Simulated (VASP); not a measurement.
Set up this calculation in VASP 6.6.1, as the native input.

- Task: relaxation of shape and atoms at fixed volume
- Functional: PBE
- Potentials or basis: VASP PAW PBE potentials, release 64 (Sn_d, S)
- Cutoff: 500 eV
- k mesh: 4 × 8 × 6
- Occupations: gaussian, width 0.02 eV
- Spin: no spin polarisation
- Dipole correction: no
- Further INCAR settings: ALGO = Normal; EDIFF = 1e-07; IBRION = 2; EDIFFG = -0.01; NSW = 50; ISIF = 4

The structure of SnS lies in POSCAR:

```
SnS
1.0
   11.5588317943      0.0000000000      0.0000000000
    0.0000000000      4.0631215444      0.0000000000
    0.0000000000      0.0000000000      4.4983064404
Sn S
4 4
Direct
    0.1215422482      0.2500000000      0.1300059313
    0.3784577518      0.7500000000      0.6300059313
    0.6215422482      0.2500000000      0.3699940687
    0.8784577518      0.7500000000      0.8699940687
    0.8498958712      0.2500000000      0.4774433427
    0.6501041288      0.7500000000      0.9774433427
    0.3498958712      0.2500000000      0.0225566573
    0.1501041288      0.7500000000      0.5225566573
```

These files were run (other wordings do the same):

INCAR

```
SYSTEM = SnS
  PREC = Accurate
  ENCUT = 500
  EDIFF = 1E-7
  ISMEAR = 0
  SIGMA = 0.02
  LREAL = .FALSE.
  LASPH = .TRUE.
  NELM = 120
  ALGO = Normal
  ISIF = 4
  LWAVE = .FALSE.
  LCHARG = .FALSE.
  GGA = PE
  IBRION = 2
  NSW = 50
  EDIFFG = -0.01
  GGA_COMPAT = .FALSE.
  NELMIN = 4
  KPAR = 4
```

KPOINTS

```
Automatic mesh
0
G
  4 8 6
  0 0 0
```

Potentials or basis: VASP PAW PBE potentials, release 64 (Sn_d, S).

The run is started by

```bash
$ cat potpaw_PBE.64/Sn_d/POTCAR potpaw_PBE.64/S/POTCAR > POTCAR
$ mpirun -np 4 vasp_std > vasp.out
```

It gave:

```json
{
  "Energy gained by relaxing": "2.1 meV/atom",
  "Ionic steps": "7",
  "Pressure after relaxing": "-0.6 GPa",
  "Largest force after relaxing": "0.009 eV/Å",
  "Band gap on the k mesh": "1.11 eV (least direct gap 1.38 eV)"
}
```

Caveat: spin-orbit coupling is left out, which moves the levels of the heavy elements.

It took 20 min on 4 MPI ranks on Oxide Virtual Turin-like Processor, with other jobs on the host, peak memory 0.56 GiB a rank.
